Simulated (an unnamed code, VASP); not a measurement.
**Pd in VASP and in the unnamed code**

Contents of INCAR:

```
PREC = Accurate ; ENCUT = 600
EDIFF = 1E-6 ; ISMEAR = -1
SIGMA = 0.15 ; LREAL = False
LASPH = True ; NELM = 60
ALGO = Fast ; ISIF = 3
LWAVE = False ; LCHARG = False
IBRION = 2 ; NSW = 80
EDIFFG = -0.001
```

Contents of KPOINTS:

```
Automatic mesh
0
Gamma
  26 26 26
```

The input POSCAR:

```
Pd
1.0
    0.0000000000      1.9193557134      1.9193557134
    1.9193557134      0.0000000000      1.9193557134
    1.9193557134      1.9193557134      0.0000000000
Pd
1
Direct
    0.0000000000      0.0000000000      0.0000000000
```

Input for the unnamed code:

```yaml
crystal:
  lattice:
    - [0.0, 1.9193557133, 1.9193557133]
    - [1.9193557133, 0.0, 1.9193557133]
    - [1.9193557133, 1.9193557133, 0.0]
  atoms:
    - { symbol: Pd, position: [0.0, 0.0, 0.0] }
basis:
  ecutwfc: 420
kpoints:
  mp_grid: { grid: [26, 26, 26] }
hamiltonian:
  xc: lda
  pseudopotentials: { kind: paw, paw: { folder: soft_1 } }
scf:
  occupations: { method: fermi_dirac, width: 0.15 }
output:
  forces: true
  stress: true
  eigenvalues: true
relax:
  adjacent_minimum: "off"
  f_tol: 0.001
  max_steps: 60
  cell: { stress_tol: 0.01 }
```

Alike in both runs: task relaxation of cell and atoms; functional LDA; k mesh 26 × 26 × 26; occupations fermi-dirac, width 0.15 eV; no spin polarisation.

```csv
,VASP,unnamed code
version,VASP 6.6.1,unnamed code
potentials or method,"VASP PAW LDA potentials, release 64 (Pd), cutoff 600 eV","scalar-relativistic, plane waves, PAW"
valence electrons in the cell,10,18
```

The unnamed code gave:

```
gap on the k mesh at the Fermi level, each at its own relaxed structure (eV) : none
relaxed volume (Å³/atom)                                                     : 14.19
relaxed cell length with the largest relative difference (Å)                 : 2.718
```

**Question.** Which values does VASP return?

**Answer.** gap on the k mesh at the Fermi level, each at its own relaxed structure (eV): none; relaxed volume (Å³/atom): 14.21; relaxed cell length with the largest relative difference (Å): 2.719.

LDA's correlation is that of Perdew and Zunger in VASP and of Perdew and Wang (1992) in the unnamed code. A gap of «none» marks a metal or a gap that the smearing closes. VASP's potentials hold 10 valence electrons a cell and the unnamed code's 18, so a difference there can come from the potentials and not from the codes.

How long it took:

- unnamed code: 3.3 s of wall time on 4 threads of an Intel Xeon 6975P-C (Granite Rapids), started by `dft run input.yaml --threads 4 --pin off --max-ram 10240MiB --backend cpu --events-out ev --progress --plain --runs-dir out`.

Each time is that of a single run on a host shared with other jobs, which can slow it. The unnamed code's time covers its whole relaxation, of 4 steps. The unnamed code was a development build. These times show the scale of the cost.
